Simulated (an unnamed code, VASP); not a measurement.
**GeSb4Se: VASP beside the unnamed code**

```
CELL_PARAMETERS angstrom
4.70127 0.00000 0.00000
0.00000 4.70127 0.00000
0.00000 0.00000 6.65665
ATOMIC_POSITIONS crystal
Ge 0.00000 0.00000 0.00000
Sb 0.50000 0.00000 0.74581
Sb 0.00000 0.50000 0.25419
Sb 0.50000 0.00000 0.25419
Sb 0.00000 0.50000 0.74581
Se 0.50000 0.50000 0.50000
```

Change from the starting cell: species swapped into the GdYH4 type (P4/mmm, No. 123).

Alike in both runs: task relaxation of cell and atoms; functional PBE; k mesh 4 × 4 × 4; occupations gaussian, width 0.1 eV; no spin polarisation.

|  | VASP | unnamed code |
| --- | --- | --- |
| version | VASP 6.6.1 | unnamed code |
| potentials or method | VASP PAW PBE potentials, release 64 (Ge_d, Sb, Se), cutoff 600 eV | scalar-relativistic, plane waves, PAW |
| valence electrons in the cell | 40 | 90 |

The unnamed code gave:

- gap on the k mesh at the Fermi level, each at its own relaxed structure (eV): none
- relaxed volume (Å³/atom): 29.12
- relaxed cell length with the largest relative difference (Å): 8.966

Problem. Which values does VASP return?

Solution. gap on the k mesh at the Fermi level, each at its own relaxed structure (eV): none; relaxed volume (Å³/atom): 29.17; relaxed cell length with the largest relative difference (Å): 8.991.

A gap of «none» marks a metal or a gap that the smearing closes. VASP's potentials hold 40 valence electrons a cell and the unnamed code's 90, so a difference there can come from the potentials and not from the codes.

Neither program's run includes spin-orbit coupling. Noted on VASP's run: the volume moved by over 15 %.

Cost of the runs:

- unnamed code: 274 s of wall time on 1 thread of an Intel Xeon at 2.7 GHz, started by `dft run input.yaml --threads 1 --pin off --max-ram 2560MiB --backend cpu --events-out ev --progress --plain --runs-dir out`.

Each run was timed once on a host shared with other jobs, which can slow it. The unnamed code's time covers its whole relaxation, of 19 steps. The unnamed code was a development build.
